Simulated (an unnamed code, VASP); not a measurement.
## AgF in VASP and in the unnamed code

File POSCAR:

```
AgF
1.0
    2.9756423455      0.0000000000      0.0000000000
    0.0000000000      2.9756423455      0.0000000000
    0.0000000000      0.0000000000      2.9756423455
Ag F
1 1
Direct
    0.0000000000      0.0000000000      0.0000000000
    0.5000000000      0.5000000000      0.5000000000
```

File INCAR.step1:

```
PREC = Accurate ; ENCUT = 520
EDIFF = 1E-5 ; ISMEAR = -1
SIGMA = 0.02 ; LREAL = F
LASPH = T ; NELM = 120
ALGO = Normal ; ISIF = 2
LWAVE = T ; LCHARG = F
NBANDS = 16 ; GGA = PE
GGA_COMPAT = F
```

The input INCAR.step2:

```
PREC = Accurate ; ENCUT = 520
EDIFF = 1E-6 ; ISMEAR = -1
SIGMA = 0.02 ; LREAL = F
LASPH = T ; NELM = 120
ALGO = Normal ; ISIF = 2
LWAVE = F ; LCHARG = F
GGA = PE ; LHFCALC = T
HFSCREEN = 0.2079 ; PRECFOCK = Normal
NBANDS = 16 ; ISTART = 1
GGA_COMPAT = F
```

The input KPOINTS:

```
Automatic mesh
0
Gamma
  4 4 4
```

Input for the unnamed code:

```yaml
crystal:
  lattice:
    - [2.9756423455, 0.0, 0.0]
    - [0.0, 2.9756423455, 0.0]
    - [0.0, 0.0, 2.9756423455]
  atoms:
    - { symbol: Ag, position: [0.0, 0.0, 0.0] }
    - { symbol: F, position: [0.5, 0.5, 0.5] }
kpoints:
  mp_grid: { grid: [4, 4, 4] }
hamiltonian:
  xc: hse06
scf:
  occupations: { method: fermi_dirac, width: 0.02 }
  n_extra_bands: 4
  exx: { singularity: regularized }
output:
  forces: true
  stress: true
  eigenvalues: true
```

Alike in both runs: task single point; functional HSE06; k mesh 4 × 4 × 4; occupations fermi-dirac, width 0.02 eV; no spin polarisation.

```csv
,VASP,unnamed code
version,VASP 6.6.1,unnamed code
potentials or method,"VASP PAW PBE potentials, release 64 (Ag, F)",plane waves
plane-wave cutoff (eV),520,420
valence electrons in the cell,18,26
```

```csv
,VASP,unnamed code,unnamed code less VASP
gap on the k mesh at the Fermi level (eV),1.30,1.34,+0.043
pressure (GPa),3.2,3.4,+0.19
```

The functional is the same, so the differences come from potentials, cutoffs and numerics. VASP's potentials hold 18 valence electrons a cell and the unnamed code's 26, so a difference there can come from the potentials and not from the codes. The unnamed code's warnings: stress exchange threshold loose, stress scf threshold loose.

The k mesh is coarse, so the values compare programs but aren't converged.

Cost of the runs:

|  | VASP | unnamed code |
| --- | --- | --- |
| wall time | not given | 3.6 s |
| run on | 1 core | 4 threads |
| processor | Intel Xeon 8481C | Arm Neoverse V1 |
| launch command | `mpirun -np 1 vasp_std > vasp.out` | `dft run input.yaml --threads 4 --pin off --max-ram 3686MiB --backend cpu --events-out ev --progress --plain --runs-dir out` |

Each run was timed once on a shared host, so it is rough. A run may also have computed things that aren't shown. The unnamed code was a development build.
